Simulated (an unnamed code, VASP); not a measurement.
**One calculation of ZnSe2, two programs**

```
Zn Se
1.0
     4.78339    0.00000    0.00000
     0.00000    4.78339    0.00000
     0.00000    0.00000    3.20502
Zn Se
1 2
Direct
  0.00000 0.00000 0.00000
  0.00000 0.50000 0.50000
  0.50000 0.00000 0.50000
```

Alike in both runs: task single point; functional PBE; k mesh 4 × 4 × 6; occupations gaussian, width 0.1 eV; no spin polarisation.

|  | VASP | unnamed code |
| --- | --- | --- |
| version | VASP 6.6.1 | unnamed code |
| potentials or method | VASP PAW PBE potentials, release 64 (Zn, Se), cutoff 520 eV | scalar-relativistic, plane waves, PAW |
| valence electrons in the cell | 24 | 44 |

```csv
,VASP,unnamed code,unnamed code less VASP
gap on the k mesh at the Fermi level (eV),none,none,-
pressure (GPa),-4.7,-4.8,-0.06
"traceless stress, the component that is largest in VASP (GPa)",2.01,2.01,+0.005
```

A gap of «none» marks a metal or a gap that the smearing closes. VASP's potentials hold 24 valence electrons a cell and the unnamed code's 44, so a difference there can come from the potentials and not from the codes.

Cost of the runs:

|  | VASP | unnamed code |
| --- | --- | --- |
| wall time | not given | 1.3 s |
| run on | 1 core | 1 thread |
| processor | Intel Xeon Platinum 8375C (Ice Lake) | Intel Xeon 6975P-C (Granite Rapids) |
| launch command | `mpirun -np 1 vasp_std > vasp.out` | `dft run input.yaml --threads 1 --pin off --max-ram 2560MiB --backend cpu --events-out ev --progress --plain --runs-dir out` |

Each run was timed once on a shared host, so it is rough. A time includes anything else that the run computed. The unnamed code was a development build. These times show the scale of the cost.
